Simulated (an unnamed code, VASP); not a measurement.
TiH in VASP and in the unnamed code

```
Ti H
1.0
     2.94749    0.00000    0.00000
     0.00000    2.94749    0.00000
     0.00000    0.00000    4.56814
Ti H
2 2
Direct
  0.50000 0.03393 0.50000
  0.00000 0.50000 0.00000
  0.00000 0.00000 0.25000
  0.00000 0.00000 0.75000
```

Alike in both runs: task single point; functional LDA; k mesh 8 × 8 × 5; occupations fermi-dirac, width 0.1 eV; no spin polarisation.

```csv
,VASP,unnamed code
version,VASP 6.6.1,unnamed code
potentials or method,"VASP PAW LDA potentials, release 64 (Ti_sv, H)","plane waves, PAW"
plane-wave cutoff (eV),520,420
valence electrons in the cell,26,26
```

The unnamed code gave:

| Item | Value |
| --- | --- |
| rms of the force components (eV/Å) | 0.113 |

Question: Estimate VASP's values.

Answer: rms of the force components (eV/Å): 0.112.

LDA's correlation is that of Perdew and Zunger in VASP and of Perdew and Wang (1992) in the unnamed code. Atom by atom the forces differ by 0.001 eV/Å (rms over components).

How long it took:

|  | VASP | unnamed code |
| --- | --- | --- |
| wall time | not given | 3.2 s |
| run on | 1 core | 1 thread |
| processor | Intel Xeon 8259CL | Arm Neoverse V2 |
| launch command | `mpirun -np 1 vasp_std > vasp.out` | not recorded |

Each run was timed once on a shared host, so it is rough. A run may also have computed things that aren't shown. The unnamed code was a development build. These times show the scale of the cost.
